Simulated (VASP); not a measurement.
# Pt (Fm-3m) in VASP: single point with PBE

Aim: the single point of Pt with PBE.

Program: VASP 6.6.1. These are calculated values, not measurements. Logs are shortened: lines on timing, memory, paths and dates and some standing lists are left out, and cuts for length are marked.

### Step 1. The cell of the first run

The structure is cubic, space group Fm-3m (No. 225). Conventional cell: a = 3.970 Å, b = 3.970 Å, c = 3.970 Å, α = 90.00°, β = 90.00°, γ = 90.00°. Within 3.7 Å of Pt (site symmetry m-3m) lie 12 Pt at 2.81 Å.

### Step 2. Single point, PBE (15.65 Å³/atom)

Contents of INCAR:

```
  PREC = Accurate
  ENCUT = 500
  EDIFF = 1E-6
  ISMEAR = 0
  SIGMA = 0.05
  LREAL = F
  LASPH = T
  NELM = 120
  ALGO = Normal
  ISIF = 2
  LWAVE = F
  LCHARG = T
  GGA = PE
  LELF = T
  LVHAR = T
  NBANDS = 11
  GGA_COMPAT = F
```

Contents of KPOINTS:

```
Automatic mesh
0
Gamma
  18 18 18
```

Contents of POSCAR:

```
Pt
1.0
    0.0000000000      1.9851668756      1.9851668756
    1.9851668756      0.0000000000      1.9851668756
    1.9851668756      1.9851668756      0.0000000000
Pt
1
Direct
    0.0000000000      0.0000000000      0.0000000000
```

Potentials or basis: VASP PAW PBE potentials, release 64 (Pt).

Launch:

```
$ cat potpaw_PBE.64/Pt/POTCAR > POTCAR
$ mpirun -np 1 vasp_std > vasp.out
```

OUTCAR:

```text
PREC = Accurate
   ENCUT = 500
   EDIFF = 1E-6
   ISMEAR = 0
   LREAL = F
   LASPH = T
   NELM = 120
   ISIF = 2
   GGA = PE

 ion  position               nearest neighbor table
   1  0.000  0.000  0.000-

  LATTYP: Found a face centered cubic cell.
 ALAT       =     3.9703337512

  Lattice vectors:

 A1 = (   0.0000000000,   1.9851668756,   1.9851668756)
 A2 = (   1.9851668756,   0.0000000000,   1.9851668756)
 A3 = (   1.9851668756,   1.9851668756,   0.0000000000)

Analysis of symmetry for initial positions (statically):
=====================================================================
 Subroutine PRICEL returns:
 Original cell was already a primitive cell.

 Routine SETGRP: Setting up the symmetry group for a
 face centered cubic supercell.

 Subroutine GETGRP returns: Found 48 space group operations
 (whereof 48 operations were pure point group operations)
 out of a pool of 48 trial point group operations.

The static configuration has the point symmetry O_h .

Analysis of symmetry for dynamics (positions and initial velocities):
=====================================================================
 Subroutine PRICEL returns:
 Original cell was already a primitive cell.

 Routine SETGRP: Setting up the symmetry group for a
 face centered cubic supercell.

 Subroutine GETGRP returns: Found 48 space group operations
 (whereof 48 operations were pure point group operations)
 out of a pool of 48 trial point group operations.

The dynamic configuration has the point symmetry O_h .

 Subroutine INISYM returns: Found 48 space group operations
 (whereof 48 operations are pure point group operations),
 and found     1 'primitive' translations

----------------------------------------------------------------------------------------

                                     Primitive cell

  volume of cell :      15.6466

  direct lattice vectors                    reciprocal lattice vectors
     0.000000000  1.985166876  1.985166876    -0.251867995  0.251867995  0.251867995
     1.985166876  0.000000000  1.985166876     0.251867995 -0.251867995  0.251867995
     1.985166876  1.985166876  0.000000000     0.251867995  0.251867995 -0.251867995

  length of vectors
     2.807449919  2.807449919  2.807449919     0.436248164  0.436248164  0.436248164

  position of ions in fractional coordinates (direct lattice)
[... 80 lines left out ...]
   NSW    =      0    number of steps for IOM
   IBRION =     -1    ionic relax: 0-MD 1-quasi-New 2-CG
   NFREE  =      0    steps in history (QN), initial steepest desc. (CG)
   ISIF   =      2    stress and relaxation
   ISYM   =      2    0-nonsym 1-usesym 2-fastsym
   POTIM  = 0.5000    time-step for ionic-motion
   TEBEG  =    0.0;   TEEND  =   0.0 temperature during run
   PSTRESS=    0.0 pullay stress
   NELECT =      10.0000    total number of electrons
   NUPDOWN=      -1.0000    fix difference up-down
   EMIN   =  10.00;   EMAX   =-10.00  energy-range for DOS
   EFERMI =   0.00;   METHOD = LEGACY
   ISMEAR =     0;   SIGMA  =   0.05  broadening in eV -4-tet -1-fermi 0-gaus
   EFERMI_NEDOS =   21; number of points for ismear=-14 and -15
   IALGO  =     38    algorithm
   IMIX   =      4    mixing-type and parameters
     AMIX     =   0.40;   BMIX     =  1.00
     AMIX_MAG =   1.60;   BMIX_MAG =  1.00
  volume/ion in A,a.u.               =      15.65       105.59
  Fermi-wavevector in a.u.,A,eV,Ry     =   1.410158  2.664812 27.055810  1.988546
  Thomas-Fermi vector in A             =   2.532141
   LORBIT       =      0    0 simple, 1 ext, 2 COOP (PROOUT), +10 PAW based schemes
   GGA     = PE    functional components
   LHFCALC =     F    Hartree Fock is set to
   AEXX    =    0.0000 exact exchange contribution
   IVDW    =     0    specifies the selected vdW correction
   LEPSILON=     F    determine dielectric tensor
   LRPA    =     F    only Hartree local field effects (RPA)
 non-spin polarized calculation
 Gauss-broadening in eV      SIGMA  =   0.05
  energy-cutoff  :      500.00
  volume of cell :       15.65
 maximum number of plane-waves:       411
   NGX = 11   NGY = 11   NGZ = 11

 number of electron      10.0000002 magnetization

 Free energy of the ion-electron system (eV)
  ---------------------------------------------------
  ext. energy  EPLUGINS =         0.00000000
  ---------------------------------------------------
  free energy    TOTEN  =        -6.09560220 eV

  energy without entropy =       -6.09260539  energy(sigma->0) =       -6.09410379

 E-fermi :  10.5725     XC(G=0): -13.2704

 val. band max:       10.5703004791   @ k =  -0.3333   0.3889   0.1111
 cond. band min:      10.5812984886   @ k =   0.4444   0.1111   0.0000
 fundamental gap:      0.0109980096
 Fermi energy:        10.5725189201

 k-point     1 :       0.0000    0.0000    0.0000
  band No.  band energies     occupation
      1       0.7623      2.00000
      2       7.0017      2.00000
      3       7.0017      2.00000
      4       7.0017      2.00000
      5       9.0291      2.00000
      6       9.0291      2.00000
      7      25.3064      0.00000
      8      30.0651      0.00000
      9      30.0651      0.00000
     10      30.0651      0.00000
     11      35.2766      0.00000
[... 309 lines left out ...]
 k-point    24 :      -0.2222    0.0556    0.0000
  band No.  band energies     occupation
      1       2.7489      2.00000
      2       6.5412      2.00000
      3       7.3742      2.00000
      4       7.4376      2.00000
      5       8.8539      2.00000
      6       9.4921      2.00000
      7      24.0482      0.00000
      8      27.0380      0.00000
      9      31.2503      0.00000
     10      32.7651      0.00000
     11      33.9682      0.00000

 [... further k-points ...]

------------------------ aborting loop because EDIFF is reached ----------------------------------------

  FORCE on cell =-STRESS in cart. coord.  units (eV):
  Direction    XX          YY          ZZ          XY          YZ          ZX
  --------------------------------------------------------------------------------------
  -------------------------------------------------------------------------------------
  Total       -0.0562211     -0.0562211     -0.0562211      0.0000000      0.0000000      0.0000000
  in kB       -5.7569016     -5.7569016     -5.7569016      0.0000000      0.0000000      0.0000000
  external PRESSURE =      -5.7569016 kB  Pullay stress =       0.0000000 kB

 VOLUME and BASIS-vectors are now :
 -----------------------------------------------------------------------------
  energy-cutoff  :      500.00
  volume of cell :       15.65
      direct lattice vectors                 reciprocal lattice vectors
     0.000000000  1.985166876  1.985166876    -0.251867995  0.251867995  0.251867995
     1.985166876  0.000000000  1.985166876     0.251867995 -0.251867995  0.251867995
     1.985166876  1.985166876  0.000000000     0.251867995  0.251867995 -0.251867995

 POSITION                                       TOTAL-FORCE (eV/Angst)
 -----------------------------------------------------------------------------------
      0.00000      0.00000      0.00000         0.000000      0.000000      0.000000
 -----------------------------------------------------------------------------------
    total drift:                               -0.000000      0.000000      0.000000

  FREE ENERGIE OF THE ION-ELECTRON SYSTEM (eV)
  ---------------------------------------------------
  free  energy   TOTEN  =        -6.0956022000 eV

  energy  without entropy=       -6.0926053868  energy(sigma->0) =       -6.09410379
```

It took 29 s on 1 thread of Intel Xeon 8481C, shared host; peak memory 0.15 GiB.

What came out:

| Item | Value |
| --- | --- |
| Free energy | -6.0956 eV |
| Pressure | -0.6 GPa |
| Band gap on the k mesh | zero (bands 5 and 6 overlap by 2.09 eV) |

Levels at points of the mesh, in eV from the Fermi level:
```
           k point  band 1  band 2  band 3  band 4  band 5  band 6  band 7  band 8  band 9  band 10
(0.00, 0.00, 0.00)   -9.81   -3.57   -3.57   -3.57   -1.54   -1.54   14.73   19.49   19.49    19.49
(0.50, 0.00, 0.00)   -6.95   -3.63   -3.63   -0.32    0.03    0.03    5.56   14.29   18.72    18.72
(0.50, 0.50, 0.00)   -6.68   -6.25   -0.01    0.45    0.45    1.85    8.48   11.28   11.28    19.70
```

Caveat: spin-orbit coupling is left out, which moves the levels of the heavy elements.
